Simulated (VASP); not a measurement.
A run of VASP 6.6.1 is set up as follows.

Contents of INCAR:

```
ALGO = Normal ; EDIFF = 1E-7
EDIFFG = -0.08 ; ENCUT = 500
GGA = PE ; GGA_COMPAT = F
IBRION = 2 ; ISIF = 3
ISMEAR = 0 ; LASPH = T
LCHARG = F ; LREAL = F
LWAVE = F ; NELM = 120
NELMIN = 4 ; NSW = 36
PREC = Accurate ; SIGMA = 0.15
```

KPOINTS

```
k-points
0
Gamma
  3 3 3
```

Contents of POSCAR:

```
MoH3
1.0
    2.3068422600      1.3318560000      3.8276493900
   -2.3068422600      1.3318560000      3.8276493900
    0.0000000000     -2.6637120100      3.8276493900
H Mo
6 2
Direct
    0.7500000000      0.3780000000      0.1220000000
    0.3780000000      0.1220000000      0.7500000000
    0.1220000000      0.7500000000      0.3780000000
    0.2500000000      0.6220000000      0.8780000000
    0.6220000000      0.8780000000      0.2500000000
    0.8780000000      0.2500000000      0.6220000000
    0.0000000000      0.0000000000      0.0000000000
    0.5000000000      0.5000000000      0.5000000000
```

Potentials or basis: VASP PAW PBE potentials, release 64 (H, Mo_sv).

The run is started by

```sh
$ cat potpaw_PBE.64/H/POTCAR potpaw_PBE.64/Mo_sv/POTCAR > POTCAR
$ mpirun -np 1 vasp_std > vasp.out
```

Problem. What does it give for the relaxed cell?

Solution. a = 4.529 Å, b = 4.529 Å, c = 4.529 Å, α = 53.86°, β = 53.86°, γ = 53.86°.

Problem. What does it give for the band gap on the k mesh?

Solution. Zero (bands 17 and 18 overlap by 0.67 eV).

Problem. What does it give for the space group after relaxing (to 0.1 Å)?

Solution. R-3c (No. 167).

Problem. What does it give for the relaxed volume?

Solution. 7.03 Å³/atom.

Final structure:
```
CELL_PARAMETERS angstrom
2.05134 1.18434 3.86048
-2.05134 1.18434 3.86048
0.00000 -2.36869 3.86048
ATOMIC_POSITIONS crystal
H 0.75000 0.49493 0.00507
H 0.49493 0.00507 0.75000
H 0.00507 0.75000 0.49493
H 0.25000 0.50507 0.99493
H 0.50507 0.99493 0.25000
H 0.99493 0.25000 0.50507
Mo 0.00000 0.00000 0.00000
Mo 0.50000 0.50000 0.50000
```

Caveat: the k points lie up to 0.62 Å⁻¹ apart in the final cell, too coarse for converged energies and pressures of a metal; the volume moved by over 15 % at a fixed basis, so the end points are rough.

Time and hardware: the PBE cell relaxation behind this (8 atoms in its input) needed 3.5 min of wall time on one MPI rank of Intel Xeon 8481C. The host was shared with other jobs.
